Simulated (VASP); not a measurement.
Wanted: the native input for a VASP 6.6.1 run.

* Task: single point
* Functional: HSE06
* Potentials or basis: VASP PAW PBE potentials, release 64 (W_sv, S)
* Cutoff: 520 eV
* k mesh: 6 × 6 × 1
* Occupations: gaussian, width 0.01 eV
* Spin: no spin polarisation
* Dipole correction: yes
* Grid for exact exchange (PRECFOCK): Normal
* Further INCAR settings: ALGO = Normal; EDIFF = 1e-06; NBANDS = 20
* Share of exact exchange: 0.25
* Screening parameter: 0.2079 1/Å

The system is WS2, a slab with vacuum.

```
W S
1.0
     3.18031    0.00000    0.00000
    -1.59016    2.75423    0.00000
     0.00000    0.00000   30.83257
W S
1 2
Direct
  0.33333 0.66667 0.29190
  0.66667 0.33333 0.34248
  0.66667 0.33333 0.24132
```

These files were run (other wordings do the same):

POSCAR

```
WS2
1.0
    3.1803124565      0.0000000000      0.0000000000
   -1.5901562283      2.7542313793      0.0000000000
    0.0000000000      0.0000000000     30.8325707176
W S
1 2
Direct
    0.3333333333      0.6666666667      0.2918991116
    0.6666666667      0.3333333333      0.3424814063
    0.6666666667      0.3333333333      0.2413168168
```

INCAR.step1

```
  PREC = Accurate
  ENCUT = 520
  EDIFF = 1E-5
  ISMEAR = 0
  SIGMA = 0.01
  LREAL = F
  LASPH = T
  NELM = 100
  ALGO = Normal
  ISIF = 2
  LWAVE = T
  LDIPOL = T
  IDIPOL = 3
  DIPOL = 0.5 0.5 0.292
  GGA = PE
  NBANDS = 20
```

INCAR.step2

```
  PREC = Accurate
  ENCUT = 520
  EDIFF = 1E-6
  ISMEAR = 0
  SIGMA = 0.01
  LREAL = F
  LASPH = T
  NELM = 100
  ALGO = Normal
  ISIF = 2
  LWAVE = F
  LCHARG = T
  LDIPOL = T
  IDIPOL = 3
  DIPOL = 0.5 0.5 0.292
  GGA = PE
  LHFCALC = T
  HFSCREEN = 0.2079
  PRECFOCK = Normal
  LELF = T
  LVHAR = T
  LVACPOTAV = T
  ISTART = 1
  NBANDS = 20
```

KPOINTS

```
regular mesh
0
Gamma
  6 6 1
```

Potentials or basis: VASP PAW PBE potentials, release 64 (W_sv, S).

Launch:

```sh
$ cat potpaw_PBE.64/W_sv/POTCAR potpaw_PBE.64/S/POTCAR > POTCAR
$ cp INCAR.step1 INCAR
$ mpirun -np 1 vasp_std > vasp.out
$ cp INCAR.step2 INCAR
$ mpirun -np 1 vasp_std > vasp.out
```

It gave:

```
Largest force          : 0.256 eV/Å
Band gap on the k mesh : 2.29 eV
```

Caveat: the PAW data sets were made with another functional, which shifts forces and pressure a little; spin-orbit coupling is left out, which moves the levels of the heavy elements.

Run time: 32 min on 1 thread of Intel(R) Xeon(R) Platinum 8259CL CPU @ 2.50GHz (Skylake/Cascade Lake), with other jobs on the host, peak memory 0.51 GiB.
